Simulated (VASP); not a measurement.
Here is a VASP 6.6.1 calculation.

File INCAR:

```
SYSTEM = Mn
ALGO     = Normal         ! electronic algorithm
EDIFF    = 1E-7           ! SCF threshold, eV
EDIFFG   = -0.01          ! ionic threshold
ENCUT    = 600            ! plane-wave cutoff, eV
GGA      = PE             ! functional
IBRION   = 2              ! ionic algorithm
ISIF     = 3              ! what is computed and relaxed
ISMEAR   = 0              ! smearing method
LASPH    = .TRUE.         ! aspherical terms in the spheres
LCHARG   = .FALSE.        ! write CHGCAR
LREAL    = .FALSE.        ! projectors in reciprocal space
LWAVE    = .FALSE.        ! write WAVECAR
NELM     = 100            ! most SCF steps
NSW      = 80             ! ionic steps
PREC     = Accurate       ! precision mode
SIGMA    = 0.1            ! smearing width, eV
```

KPOINTS

```
k-points
0
G
  20 20 20
  0 0 0
```

POSCAR

```
Mn
1.0
    0.0000000000      1.7503659014      1.7503659014
    1.7503659014      0.0000000000      1.7503659014
    1.7503659014      1.7503659014      0.0000000000
Mn
1
Direct
    0.0000000000      0.0000000000      0.0000000000
```

Potentials or basis: VASP PAW PBE potentials, release 64 (Mn_pv).

Launch:

```sh
$ cat potpaw_PBE.64/Mn_pv/POTCAR > POTCAR
$ mpirun -np 1 vasp_std > vasp.out
```

Question: Estimate the relaxed volume.

Answer: 10.74 Å³/atom.

Question: What does it give for the relaxed cell?

Answer: a = 2.476 Å, b = 2.476 Å, c = 2.476 Å, α = 60.00°, β = 60.00°, γ = 60.00°.

Question: Predict the space group after relaxing (to 0.05 Å).

Answer: Fm-3m (No. 225).

Final structure:
```cif
data_structure
_symmetry_space_group_name_H-M 'P 1'
_symmetry_Int_Tables_number 1
_cell_length_a 2.4761
_cell_length_b 2.4761
_cell_length_c 2.4761
_cell_angle_alpha 60.000
_cell_angle_beta 60.000
_cell_angle_gamma 60.000
_cell_volume 10.74
loop_
_atom_site_label
_atom_site_type_symbol
_atom_site_fract_x
_atom_site_fract_y
_atom_site_fract_z
_atom_site_occupancy
Mn1 Mn 0.00000 0.00000 0.00000 1
```

Caveat: the run has no spin polarisation. Spin polarisation is off, so any magnetic state and its effect on volume and gap are missing.

The PBE cell relaxation behind this took 47 s of wall time on one MPI rank of Intel Xeon Platinum 8259CL (Skylake/Cascade Lake). The host was shared, so the time is rough.
